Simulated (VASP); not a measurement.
# P (Pm-3m) in VASP: relaxation of cell and atoms with PBEsol+D3(BJ)

Aim: the relaxation of cell and atoms of P with PBEsol+D3(BJ).

Program: VASP 6.6.1. These are calculated values, not measurements. Logs are shortened: lines on timing, memory, paths and dates and some standing lists are left out, and cuts for length are marked.

### Step 1. The cell of the first run

It takes space group Pm-3m (No. 221, cubic). The conventional cell has a = 2.394 Å, b = 2.394 Å, c = 2.394 Å, α = 90.00°, β = 90.00°, γ = 90.00°. P (site symmetry m-3m) has 6 P at 2.39 Å within 3.2 Å.

This isn't the form of P at room conditions, which is orthorhombic.

### Step 2. Relaxation of cell and atoms, PBEsol+D3(BJ), target pressure 1e-06 GPa, at which the enthalpy is minimised

File INCAR:

```
PREC = Accurate
ENCUT = 500
EDIFF = 1E-7
ISMEAR = 0
SIGMA = 0.1
LREAL = F
LASPH = T
NELM = 120
ALGO = Normal
ISIF = 3
LWAVE = F
LCHARG = F
GGA = PS
IVDW = 12
IBRION = 2
NSW = 70
EDIFFG = -0.004
PSTRESS = 9.999999999999999e-06
GGA_COMPAT = F
NELMIN = 4
```

File KPOINTS:

```
Automatic mesh
0
Gamma
  20 20 20
```

File POSCAR:

```
P
1.0
    2.3941411610      0.0000000000      0.0000000000
    0.0000000000      2.3941411610      0.0000000000
    0.0000000000      0.0000000000      2.3941411610
P
1
Direct
    0.0000000000      0.0000000000      0.0000000000
```

Potentials or basis: VASP PAW PBE potentials, release 64 (P).

Command:

```bash
$ cat potpaw_PBE.64/P/POTCAR > POTCAR
$ mpirun -np 1 vasp_std > vasp.out
```

OUTCAR:

```text
PREC = Accurate
   ENCUT = 500
   EDIFF = 1E-7
   ISMEAR = 0
   LREAL = F
   LASPH = T
   NELM = 120
   ISIF = 3
   GGA = PS
   IVDW = 12
   IBRION = 2
   NSW = 70
   EDIFFG = -0.004
   PSTRESS = 9.999999999999999e-06
   NELMIN = 4
 IVDW          = 12

 ion  position               nearest neighbor table
   1  0.000  0.000  0.000-

  LATTYP: Found a simple cubic cell.
 ALAT       =     2.3941411610

  Lattice vectors:

 A1 = (   2.3941411610,   0.0000000000,   0.0000000000)
 A2 = (   0.0000000000,   2.3941411610,   0.0000000000)
 A3 = (   0.0000000000,   0.0000000000,   2.3941411610)

Analysis of symmetry for initial positions (statically):
=====================================================================
 Subroutine PRICEL returns:
 Original cell was already a primitive cell.

 Routine SETGRP: Setting up the symmetry group for a
 simple cubic supercell.

 Subroutine GETGRP returns: Found 48 space group operations
 (whereof 48 operations were pure point group operations)
 out of a pool of 48 trial point group operations.

The static configuration has the point symmetry O_h .

Analysis of symmetry for dynamics (positions and initial velocities):
=====================================================================
 Subroutine PRICEL returns:
 Original cell was already a primitive cell.

 Routine SETGRP: Setting up the symmetry group for a
 simple cubic supercell.

 Subroutine GETGRP returns: Found 48 space group operations
 (whereof 48 operations were pure point group operations)
 out of a pool of 48 trial point group operations.

The dynamic configuration has the point symmetry O_h .

 Subroutine INISYM returns: Found 48 space group operations
 (whereof 48 operations are pure point group operations),
 and found     1 'primitive' translations

----------------------------------------------------------------------------------------

                                     Primitive cell

  volume of cell :      13.7230

  direct lattice vectors                    reciprocal lattice vectors
     2.394141161  0.000000000  0.000000000     0.417686315  0.000000000  0.000000000
     0.000000000  2.394141161  0.000000000     0.000000000  0.417686315  0.000000000
     0.000000000  0.000000000  2.394141161     0.000000000  0.000000000  0.417686315

  length of vectors
     2.394141161  2.394141161  2.394141161     0.417686315  0.417686315  0.417686315

  position of ions in fractional coordinates (direct lattice)
     0.000000000  0.000000000  0.000000000

  ion indices of the primitive-cell ions
   primitive index   ion index
                 1           1

----------------------------------------------------------------------------------------

 KPOINTS: Automatic mesh

Automatic generation of k-mesh.
 Grid dimensions read from file:
 generate k-points for:   20   20   20

 Generating k-lattice:

  Cartesian coordinates                     Fractional coordinates (reciprocal lattice)
     0.020884316  0.000000000  0.000000000     0.050000000  0.000000000  0.000000000
     0.000000000  0.020884316  0.000000000     0.000000000  0.050000000  0.000000000
     0.000000000  0.000000000  0.020884316     0.000000000  0.000000000  0.050000000

  Length of vectors
     0.020884316  0.020884316  0.020884316

  Shift w.r.t. Gamma in fractional coordinates (k-lattice)
     0.000000000  0.000000000  0.000000000

 Subroutine IBZKPT returns following result:
 ===========================================

 Found    286 irreducible k-points:

 Following reciprocal coordinates:
            Coordinates               Weight
  0.000000  0.000000  0.000000      1.000000
  0.050000  0.000000  0.000000      6.000000
  0.100000  0.000000  0.000000      6.000000
  0.150000  0.000000  0.000000      6.000000
  0.200000  0.000000  0.000000      6.000000
  0.250000  0.000000  0.000000      6.000000
[... 16 lines left out ...]
  0.150000  0.100000  0.000000     24.000000
  0.200000  0.100000  0.000000     24.000000
 [... further k-points ...]
   k-points           NKPTS =    286   k-points in BZ     NKDIM =    286   number of bands    NBANDS=      6
   number of dos      NEDOS =    301   number of ions     NIONS =      1
   total plane-waves  NPLWV =   5832
   dimension x,y,z NGX =    18 NGY =   18 NGZ =   18
   dimension x,y,z NGXF=    36 NGYF=   36 NGZF=   36
   ions per type =               1
   NGX,Y,Z   is equivalent  to a cutoff of  12.50, 12.50, 12.50 a.u.
   NGXF,Y,Z  is equivalent  to a cutoff of  25.00, 25.00, 25.00 a.u.
 SYSTEM =  unknown system
   PREC   = accura    normal or accurate (medium, high low for compatibility)
   ISTART =      0    job   : 0-new  1-cont  2-samecut
   ICHARG =      2    charge: 1-file 2-atom 10-const
   ISPIN  =      1    spin polarized calculation?
   LNONCOLLINEAR =      F non collinear calculations
   LSORBIT =      F    spin-orbit coupling
   LASPH  =      T    aspherical Exc in radial PAW
   ENCUT  =  500.0 eV  36.75 Ry    6.06 a.u.   4.37  4.37  4.37*2*pi/ulx,y,z
   NELM   =    120;   NELMIN=  4; NELMDL= -5     # of ELM steps
   EDIFF  = 0.1E-06   stopping-criterion for ELM
   LREAL  =      F    real-space projection
   EDIFFG = -.4E-02   stopping-criterion for IOM
   NSW    =     70    number of steps for IOM
   IBRION =      2    ionic relax: 0-MD 1-quasi-New 2-CG
   NFREE  =      1    steps in history (QN), initial steepest desc. (CG)
   ISIF   =      3    stress and relaxation
   ISYM   =      2    0-nonsym 1-usesym 2-fastsym
   POTIM  = 0.5000    time-step for ionic-motion
   TEBEG  =    0.0;   TEEND  =   0.0 temperature during run
   PSTRESS=    0.0 pullay stress
   NELECT =       5.0000    total number of electrons
   NUPDOWN=      -1.0000    fix difference up-down
   EMIN   =  10.00;   EMAX   =-10.00  energy-range for DOS
   EFERMI =   0.00;   METHOD = LEGACY
   ISMEAR =     0;   SIGMA  =   0.10  broadening in eV -4-tet -1-fermi 0-gaus
   EFERMI_NEDOS =   21; number of points for ismear=-14 and -15
   IALGO  =     38    algorithm
   IMIX   =      4    mixing-type and parameters
     AMIX     =   0.40;   BMIX     =  1.00
     AMIX_MAG =   1.60;   BMIX_MAG =  1.00
  volume/ion in A,a.u.               =      13.72        92.61
  Fermi-wavevector in a.u.,A,eV,Ry     =   1.169271  2.209601 18.601804  1.367194
  Thomas-Fermi vector in A             =   2.305746
   LORBIT       =      0    0 simple, 1 ext, 2 COOP (PROOUT), +10 PAW based schemes
   GGA     = PS    functional components
   LHFCALC =     F    Hartree Fock is set to
   AEXX    =    0.0000 exact exchange contribution
   IVDW    =    12    specifies the selected vdW correction
   LEPSILON=     F    determine dielectric tensor
   LRPA    =     F    only Hartree local field effects (RPA)
 conjugate gradient relaxation of ions
 non-spin polarized calculation
 Gauss-broadening in eV      SIGMA  =   0.10
  energy-cutoff  :      500.00
  volume of cell :       13.72
 maximum number of plane-waves:       365
 NGX is ok and might be reduce to    18

 number of electron       4.9999998 magnetization

 Free energy of the ion-electron system (eV)
  ---------------------------------------------------
  ext. energy  EPLUGINS =         0.00000000
  ---------------------------------------------------
  free energy    TOTEN  =        -5.76267761 eV

  energy without entropy =       -5.76034751  energy(sigma->0) =       -5.76151256

 E-fermi :  10.5985     XC(G=0): -11.6351

 val. band max:       10.5915935925   @ k =   0.2000   0.2000   0.0500
 cond. band min:      10.6221340134   @ k =   0.1500   0.1500   0.0500
 fundamental gap:      0.0305404209
 Fermi energy:        10.5985301719

 k-point     1 :       0.0000    0.0000    0.0000
  band No.  band energies     occupation
      1      -6.6737      2.00000
      2      15.7964      0.00000
      3      15.7964      0.00000
      4      15.7964      0.00000
      5      17.2136      0.00000
      6      17.2136      0.00000

 k-point     2 :       0.0500    0.0000    0.0000
  band No.  band energies     occupation
      1      -6.6137      2.00000
      2      14.4469      0.00000
      3      15.8443      0.00000
      4      15.8443      0.00000
      5      17.2618      0.00000
      6      18.4902      0.00000

 k-point     3 :       0.1000    0.0000    0.0000
  band No.  band energies     occupation
      1      -6.4341      2.00000
      2      12.5775      0.00000
      3      15.9870      0.00000
      4      15.9870      0.00000
      5      17.4047      0.00000
      6      20.1049      0.00000

 k-point     4 :       0.1500    0.0000    0.0000
  band No.  band energies     occupation
      1      -6.1361      2.00000
      2      10.7099      0.11526
      3      16.2221      0.00000
      4      16.2221      0.00000
      5      17.6376      0.00000
      6      21.4762      0.00000

 k-point     5 :       0.2000    0.0000    0.0000
  band No.  band energies     occupation
      1      -5.7221      2.00000
      2       8.9010      2.00000
      3      16.5445      0.00000
      4      16.5445      0.00000
      5      17.9516      0.00000
      6      22.5778      0.00000
[... 136 lines left out ...]
 k-point    21 :       0.5000    0.0500    0.0000
  band No.  band energies     occupation
      1      -1.9524      2.00000
      2       1.2748      2.00000
      3      17.6789      0.00000
      4      18.9312      0.00000
      5      21.0281      0.00000
      6      23.9078      0.00000

 k-point    22 :       0.1000    0.1000    0.0000
  band No.  band energies     occupation
      1      -6.1948      2.00000
      2      12.2955      0.00000
      3      13.3986      0.00000
      4      16.1772      0.00000
      5      19.0691      0.00000
      6      21.5647      0.00000

 k-point    23 :       0.1500    0.1000    0.0000
  band No.  band energies     occupation
      1      -5.8970      2.00000
      2      10.8158      0.00213
      3      13.2779      0.00000
      4      16.4116      0.00000
      5      19.4998      0.00000
      6      22.8995      0.00000

 k-point    24 :       0.2000    0.1000    0.0000
  band No.  band energies     occupation
      1      -5.4831      2.00000
      2       9.0724      2.00000
      3      13.5627      0.00000
      4      16.7330      0.00000
      5      19.8952      0.00000
      6      24.0078      0.00000

 [... further k-points ...]

------------------------ aborting loop because EDIFF is reached ----------------------------------------

 Edisp (eV)   -0.41309

 E8    (eV) :    -0.2451

  FORCE on cell =-STRESS in cart. coord.  units (eV):
  Direction    XX          YY          ZZ          XY          YZ          ZX
  --------------------------------------------------------------------------------------
  -------------------------------------------------------------------------------------
  Total       0.00043     0.00043     0.00043     0.00000     0.00000    -0.00000
  in kB       0.04968     0.04968     0.04968     0.00000     0.00000    -0.00000
  external pressure =        0.05 kB  Pullay stress =        0.00 kB

 VOLUME and BASIS-vectors are now :
 -----------------------------------------------------------------------------
  energy-cutoff  :      500.00
  volume of cell :       13.72
      direct lattice vectors                 reciprocal lattice vectors
     2.394141161  0.000000000  0.000000000     0.417686315  0.000000000  0.000000000
     0.000000000  2.394141161  0.000000000     0.000000000  0.417686315  0.000000000
     0.000000000  0.000000000  2.394141161     0.000000000  0.000000000  0.417686315

 POSITION                                       TOTAL-FORCE (eV/Angst)
 -----------------------------------------------------------------------------------
      0.00000      0.00000      0.00000         0.000000      0.000000      0.000000
 -----------------------------------------------------------------------------------
    total drift:                               -0.000000      0.000000      0.000000

  FREE ENERGIE OF THE ION-ELECTRON SYSTEM (eV)
  ---------------------------------------------------
  free  energy   TOTEN  =        -6.1757635985 eV

  energy  without entropy=       -6.1734334995  energy(sigma->0) =       -6.17459855

  enthalpy is  TOTEN    =        -6.1757635128 eV   P V=        0.0000000857

 reached required accuracy - stopping structural energy minimisation
```

Wall time 23 s (1 thread of Intel Xeon 8481C, shared host); peak memory 0.14 GiB.

What came out:

| Quantity | Value |
| --- | --- |
| Free energy | -6.1758 eV |
| Pressure after relaxing | 0.0 GPa |
| Band gap on the k mesh | zero (an odd number of electrons rules out a gap without spin polarisation) |
| Dispersion energy per atom | -0.413 eV |

Final structure:
```yaml
crystal:
  lattice:
    - [2.39414, 0.00000, 0.00000]
    - [0.00000, 2.39414, 0.00000]
    - [0.00000, 0.00000, 2.39414]
  atoms:
    - { symbol: P, position: [0.00000, 0.00000, 0.00000] }
```

Caveat: the cell is relaxed towards a set pressure, so the run minimises the enthalpy, not the energy; the PAW data sets were made with another functional, which shifts forces and pressure a little; an odd number of electrons without spin polarisation forces a metal; a magnetic or distorted state may lie lower.

The gap in the log of VASP goes by the Fermi energy; the results here count the filled bands.